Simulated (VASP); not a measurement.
# HfO2 (Fm-3m) in VASP: single point with PBE

Aim: the single point of HfO2 with PBE.

All numbers are computed with VASP 6.6.1; they aren't measurements. Logs are shortened: lines on timing, memory, paths and dates and some standing lists are left out, and cuts for length are marked.

## 1. The cell of the first run

Symmetry: Fm-3m, No. 225, cubic system. Conventional cell: a = 5.097 Å, b = 5.097 Å, c = 5.097 Å, α = 90.00°, β = 90.00°, γ = 90.00°. Within 2.9 Å of Hf (site symmetry m-3m) lie 8 O at 2.21 Å. Within 2.9 Å of O (site symmetry -43m) lie 4 Hf at 2.21 Å and 6 O at 2.55 Å.

## 2. Single point, PBE

Input file INCAR:

```
SYSTEM = HfO2
PREC = Accurate
ENCUT = 600
EDIFF = 1E-6
ISMEAR = 0
SIGMA = 0.1
LREAL = .FALSE.
LASPH = .TRUE.
NELM = 120
ALGO = Normal
ISIF = 2
LWAVE = .FALSE.
LCHARG = .TRUE.
GGA = PE
LELF = .TRUE.
LVHAR = .TRUE.
NBANDS = 18
GGA_COMPAT = .FALSE.
```

Input file KPOINTS:

```
regular mesh
0
G
  8 8 8
  0 0 0
```

Input file POSCAR:

```
HfO2
1.0
    0.0000000000      2.5482641093      2.5482641093
    2.5482641093      0.0000000000      2.5482641093
    2.5482641093      2.5482641093      0.0000000000
Hf O
1 2
Direct
    0.0000000000      0.0000000000      0.0000000000
    0.2500000000      0.2500000000      0.2500000000
    0.7500000000      0.7500000000      0.7500000000
```

Potentials or basis: VASP PAW PBE potentials, release 64 (Hf_pv, O).

Run with:

```
> cat potpaw_PBE.64/Hf_pv/POTCAR potpaw_PBE.64/O/POTCAR > POTCAR
> mpirun -np 1 vasp_std > vasp.out
```

OUTCAR:

```text
SYSTEM = HfO2
   PREC = Accurate
   ENCUT = 600
   EDIFF = 1E-6
   ISMEAR = 0
   LREAL = .FALSE.
   LASPH = .TRUE.
   NELM = 120
   ISIF = 2
   GGA = PE

 ion  position               nearest neighbor table
   1  0.000  0.000  0.000-   3 2.21   3 2.21   3 2.21   2 2.21   3 2.21   2 2.21   2 2.21   2 2.21

   2  0.250  0.250  0.250-   1 2.21   1 2.21   1 2.21   1 2.21
   3  0.750  0.750  0.750-   1 2.21   1 2.21   1 2.21   1 2.21

  LATTYP: Found a face centered cubic cell.
 ALAT       =     5.0965282186

  Lattice vectors:

 A1 = (   0.0000000000,   2.5482641093,   2.5482641093)
 A2 = (   2.5482641093,   0.0000000000,   2.5482641093)
 A3 = (   2.5482641093,   2.5482641093,   0.0000000000)

Analysis of symmetry for initial positions (statically):
=====================================================================
 Subroutine PRICEL returns:
 Original cell was already a primitive cell.

 Routine SETGRP: Setting up the symmetry group for a
 face centered cubic supercell.

 Subroutine GETGRP returns: Found 48 space group operations
 (whereof 48 operations were pure point group operations)
 out of a pool of 48 trial point group operations.

The static configuration has the point symmetry O_h .

Analysis of symmetry for dynamics (positions and initial velocities):
=====================================================================
 Subroutine PRICEL returns:
 Original cell was already a primitive cell.

 Routine SETGRP: Setting up the symmetry group for a
 face centered cubic supercell.

 Subroutine GETGRP returns: Found 48 space group operations
 (whereof 48 operations were pure point group operations)
 out of a pool of 48 trial point group operations.

The dynamic configuration has the point symmetry O_h .

 Subroutine INISYM returns: Found 48 space group operations
 (whereof 48 operations are pure point group operations),
 and found     1 'primitive' translations

----------------------------------------------------------------------------------------

                                     Primitive cell

  volume of cell :      33.0951

  direct lattice vectors                    reciprocal lattice vectors
     0.000000000  2.548264109  2.548264109    -0.196212001  0.196212001  0.196212001
     2.548264109  0.000000000  2.548264109     0.196212001 -0.196212001  0.196212001
     2.548264109  2.548264109  0.000000000     0.196212001  0.196212001 -0.196212001

  length of vectors
     3.603789664  3.603789664  3.603789664     0.339849155  0.339849155  0.339849155

  position of ions in fractional coordinates (direct lattice)
     0.000000000  0.000000000  0.000000000
     0.250000000  0.250000000  0.250000000
     0.750000000  0.750000000  0.750000000

  ion indices of the primitive-cell ions
   primitive index   ion index
                 1           1
                 2           2
                 3           3

----------------------------------------------------------------------------------------

 KPOINTS: regular mesh

Automatic generation of k-mesh.
 Grid dimensions read from file:
 generate k-points for:    8    8    8

 Generating k-lattice:

  Cartesian coordinates                     Fractional coordinates (reciprocal lattice)
    -0.024526500  0.024526500  0.024526500     0.125000000  0.000000000  0.000000000
     0.024526500 -0.024526500  0.024526500     0.000000000  0.125000000  0.000000000
     0.024526500  0.024526500 -0.024526500     0.000000000  0.000000000  0.125000000

  Length of vectors
     0.042481144  0.042481144  0.042481144

  Shift w.r.t. Gamma in fractional coordinates (k-lattice)
     0.000000000  0.000000000  0.000000000

 Subroutine IBZKPT returns following result:
 ===========================================

 Found     29 irreducible k-points:

 Following reciprocal coordinates:
            Coordinates               Weight
  0.000000  0.000000  0.000000      1.000000
  0.125000  0.000000  0.000000      8.000000
  0.250000  0.000000  0.000000      8.000000
  0.375000  0.000000  0.000000      8.000000
  0.500000  0.000000  0.000000      4.000000
  0.125000  0.125000  0.000000      6.000000
[... 16 lines left out ...]
  0.500000  0.250000  0.125000     48.000000
 -0.375000  0.250000  0.125000     24.000000
 [... further k-points ...]
   k-points           NKPTS =     29   k-points in BZ     NKDIM =     29   number of bands    NBANDS=     18
   number of dos      NEDOS =    301   number of ions     NIONS =      3
   total plane-waves  NPLWV =  27000
   dimension x,y,z NGX =    30 NGY =   30 NGZ =   30
   dimension x,y,z NGXF=    60 NGYF=   60 NGZF=   60
   ions per type =               1   2
   NGX,Y,Z   is equivalent  to a cutoff of  13.84, 13.84, 13.84 a.u.
   NGXF,Y,Z  is equivalent  to a cutoff of  27.68, 27.68, 27.68 a.u.
 SYSTEM =  HfO2
   PREC   = accura    normal or accurate (medium, high low for compatibility)
   ISTART =      0    job   : 0-new  1-cont  2-samecut
   ICHARG =      2    charge: 1-file 2-atom 10-const
   ISPIN  =      1    spin polarized calculation?
   LNONCOLLINEAR =      F non collinear calculations
   LSORBIT =      F    spin-orbit coupling
   LASPH  =      T    aspherical Exc in radial PAW
   ENCUT  =  600.0 eV  44.10 Ry    6.64 a.u.   7.20  7.20  7.20*2*pi/ulx,y,z
   NELM   =    120;   NELMIN=  2; NELMDL= -5     # of ELM steps
   EDIFF  = 0.1E-05   stopping-criterion for ELM
   LREAL  =      F    real-space projection
   EDIFFG = 0.1E-04   stopping-criterion for IOM
   NSW    =      0    number of steps for IOM
   IBRION =     -1    ionic relax: 0-MD 1-quasi-New 2-CG
   NFREE  =      0    steps in history (QN), initial steepest desc. (CG)
   ISIF   =      2    stress and relaxation
   ISYM   =      2    0-nonsym 1-usesym 2-fastsym
   POTIM  = 0.5000    time-step for ionic-motion
   TEBEG  =    0.0;   TEEND  =   0.0 temperature during run
   PSTRESS=    0.0 pullay stress
   NELECT =      22.0000    total number of electrons
   NUPDOWN=      -1.0000    fix difference up-down
   EMIN   =  10.00;   EMAX   =-10.00  energy-range for DOS
   EFERMI =   0.00;   METHOD = LEGACY
   ISMEAR =     0;   SIGMA  =   0.10  broadening in eV -4-tet -1-fermi 0-gaus
   EFERMI_NEDOS =   21; number of points for ismear=-14 and -15
   IALGO  =     38    algorithm
   IMIX   =      4    mixing-type and parameters
     AMIX     =   0.40;   BMIX     =  1.00
     AMIX_MAG =   1.60;   BMIX_MAG =  1.00
  volume/ion in A,a.u.               =      11.03        74.45
  Fermi-wavevector in a.u.,A,eV,Ry     =   1.428767  2.699977 27.774579  2.041374
  Thomas-Fermi vector in A             =   2.548793
   LORBIT       =      0    0 simple, 1 ext, 2 COOP (PROOUT), +10 PAW based schemes
   GGA     = PE    functional components
   LHFCALC =     F    Hartree Fock is set to
   AEXX    =    0.0000 exact exchange contribution
   IVDW    =     0    specifies the selected vdW correction
   LEPSILON=     F    determine dielectric tensor
   LRPA    =     F    only Hartree local field effects (RPA)
 non-spin polarized calculation
 Gauss-broadening in eV      SIGMA  =   0.10
  energy-cutoff  :      600.00
  volume of cell :       33.10
 maximum number of plane-waves:      1124
 NGX is ok and might be reduce to    30
   NGX = 15   NGY = 15   NGZ = 15

 number of electron      21.9999994 magnetization

 Free energy of the ion-electron system (eV)
  ---------------------------------------------------
  ext. energy  EPLUGINS =         0.00000000
  ---------------------------------------------------
  free energy    TOTEN  =       -30.24908428 eV

  energy without entropy =      -30.24908428  energy(sigma->0) =      -30.24908428

 E-fermi :   4.5513     XC(G=0): -11.7548

 val. band max:        4.1437689463   @ k =   0.5000   0.5000   0.0000
 cond. band min:       7.9042493874   @ k =   0.5000   0.5000   0.0000
 fundamental gap:      3.7604804411
 Fermi energy:         4.5512694416

 k-point     1 :       0.0000    0.0000    0.0000
  band No.  band energies     occupation
      1     -25.6150      2.00000
      2     -25.6150      2.00000
      3     -25.6150      2.00000
      4     -14.4902      2.00000
      5     -11.5363      2.00000
      6      -1.1028      2.00000
[... 10 lines left out ...]
     17      14.3693      0.00000
     18      17.5434      0.00000

 k-point     2 :       0.1250    0.0000    0.0000
  band No.  band energies     occupation
      1     -25.6774      2.00000
      2     -25.6218      2.00000
      3     -25.6218      2.00000
      4     -14.2903      2.00000
      5     -11.6993      2.00000
      6      -0.9554      2.00000
[... 10 lines left out ...]
     17      14.1139      0.00000
     18      17.5072      0.00000

 k-point     3 :       0.2500    0.0000    0.0000
  band No.  band energies     occupation
      1     -25.8225      2.00000
      2     -25.6383      2.00000
      3     -25.6383      2.00000
      4     -13.8141      2.00000
      5     -12.0324      2.00000
      6      -0.5898      2.00000
[... 10 lines left out ...]
     17      13.6519      0.00000
     18      16.6505      0.00000

 k-point     4 :       0.3750    0.0000    0.0000
  band No.  band energies     occupation
      1     -25.9606      2.00000
      2     -25.6547      2.00000
      3     -25.6547      2.00000
      4     -13.3969      2.00000
      5     -12.2355      2.00000
      6      -0.2240      2.00000
[... 375 lines left out ...]
      4     -13.4080      2.00000
      5     -12.2792      2.00000
      6      -0.5976      2.00000
[... 10 lines left out ...]
     17      13.8481      0.00000
     18      17.1825      0.00000

 k-point    23 :       0.5000    0.2500    0.1250
  band No.  band energies     occupation
      1     -25.9344      2.00000
      2     -25.7558      2.00000
      3     -25.6779      2.00000
      4     -13.0309      2.00000
      5     -12.4368      2.00000
      6      -0.6015      2.00000
[... 10 lines left out ...]
     17      14.7889      0.00000
     18      17.0103      0.00000

 k-point    24 :      -0.3750    0.2500    0.1250
  band No.  band energies     occupation
      1     -25.9610      2.00000
      2     -25.7762      2.00000
      3     -25.6871      2.00000
      4     -12.9414      2.00000
      5     -12.4197      2.00000
      6      -0.6055      2.00000
[... 10 lines left out ...]
     17      15.0350      0.00000
     18      16.9829      0.00000

 [... further k-points ...]

------------------------ aborting loop because EDIFF is reached ----------------------------------------

  FORCE on cell =-STRESS in cart. coord.  units (eV):
  Direction    XX          YY          ZZ          XY          YZ          ZX
  --------------------------------------------------------------------------------------
  -------------------------------------------------------------------------------------
  Total       -0.7676934     -0.7676934     -0.7676934      0.0000000      0.0000000      0.0000000
  in kB      -37.1650827    -37.1650827    -37.1650827      0.0000000      0.0000000      0.0000000
  external PRESSURE =     -37.1650827 kB  Pullay stress =       0.0000000 kB

 VOLUME and BASIS-vectors are now :
 -----------------------------------------------------------------------------
  energy-cutoff  :      600.00
  volume of cell :       33.10
      direct lattice vectors                 reciprocal lattice vectors
     0.000000000  2.548264109  2.548264109    -0.196212001  0.196212001  0.196212001
     2.548264109  0.000000000  2.548264109     0.196212001 -0.196212001  0.196212001
     2.548264109  2.548264109  0.000000000     0.196212001  0.196212001 -0.196212001

 POSITION                                       TOTAL-FORCE (eV/Angst)
 -----------------------------------------------------------------------------------
      0.00000      0.00000      0.00000         0.000000     -0.000000     -0.000000
      1.27413      1.27413      1.27413        -0.000000      0.000000     -0.000000
      3.82240      3.82240      3.82240         0.000000     -0.000000      0.000000
 -----------------------------------------------------------------------------------
    total drift:                                0.000000     -0.000000      0.000000

  FREE ENERGIE OF THE ION-ELECTRON SYSTEM (eV)
  ---------------------------------------------------
  free  energy   TOTEN  =       -30.2490842787 eV

  energy  without entropy=      -30.2490842787  energy(sigma->0) =      -30.24908428
```

Wall time 20 s (1 thread of Intel Xeon 8481C, shared host); peak memory 0.18 GiB.

What came out:

```
Free energy            : -30.2491 eV
Pressure               : -3.7 GPa
Band gap on the k mesh : 3.76 eV
```

Levels at points of the mesh, in eV from the valence-band top:
```csv
k point,band 9,band 10,band 11,band 12,band 13,band 14
"(0.00, 0.00, 0.00)",-0.60,-0.60,-0.60,3.84,3.84,5.71
"(0.50, 0.00, 0.00)",-2.69,-1.81,-1.81,4.55,4.55,6.84
"(0.50, 0.50, 0.00)",-1.50,-1.50,0.00,3.76,5.42,6.49
```

Caveat: the cell stands under tension; spin-orbit coupling is left out, which moves the levels of the heavy elements. A k mesh can miss the band edges.
